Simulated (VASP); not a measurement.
Here is a VASP 6.6.1 calculation.

Contents of INCAR:

```
SYSTEM = RbNa2
ALGO     = Normal         ! electronic algorithm
EDIFF    = 1E-6           ! SCF threshold, eV
ENCUT    = 520            ! plane-wave cutoff, eV
GGA      = PE             ! functional
ISIF     = 2              ! what is computed and relaxed
ISMEAR   = 0              ! smearing method
LASPH    = .True.         ! aspherical terms in the spheres
LCHARG   = .False.        ! write CHGCAR
LREAL    = .False.        ! projectors in reciprocal space
LWAVE    = .False.        ! write WAVECAR
NBANDS   = 18             ! bands
NELM     = 80             ! most SCF steps
PREC     = Accurate       ! precision mode
SIGMA    = 0.1            ! smearing width, eV
```

The input KPOINTS:

```
k-points
0
Gamma
  4 4 4
  0 0 0
```

POSCAR

```
RbNa2
1.0
    0.0000000000      4.6210151118      4.6210151118
    4.6210151118      0.0000000000      4.6210151118
    4.6210151118      4.6210151118      0.0000000000
Rb Na
1 2
Direct
    0.0000000000      0.0000000000      0.0000000000
    0.2500000000      0.2500000000      0.2500000000
    0.7500000000      0.7500000000      0.7500000000
```

Potentials or basis: VASP PAW PBE potentials, release 64 (Rb_sv, Na_pv).

Launch:

```console
$ cat potpaw_PBE.64/Rb_sv/POTCAR potpaw_PBE.64/Na_pv/POTCAR > POTCAR
$ mpirun -np 1 vasp_std > vasp.out
```

**Question.** Predict the band gap on the k mesh.

**Answer.** Zero (an odd number of electrons rules out a gap without spin polarisation).

**Question.** What does it give for the pressure?

**Answer.** 0.1 GPa.

Time and hardware: the PBE single point behind this (3 atoms in its input) needed 48 s (wall time) on one MPI rank of Intel Xeon 8259CL. The host was shared with other jobs, which can slow a run.
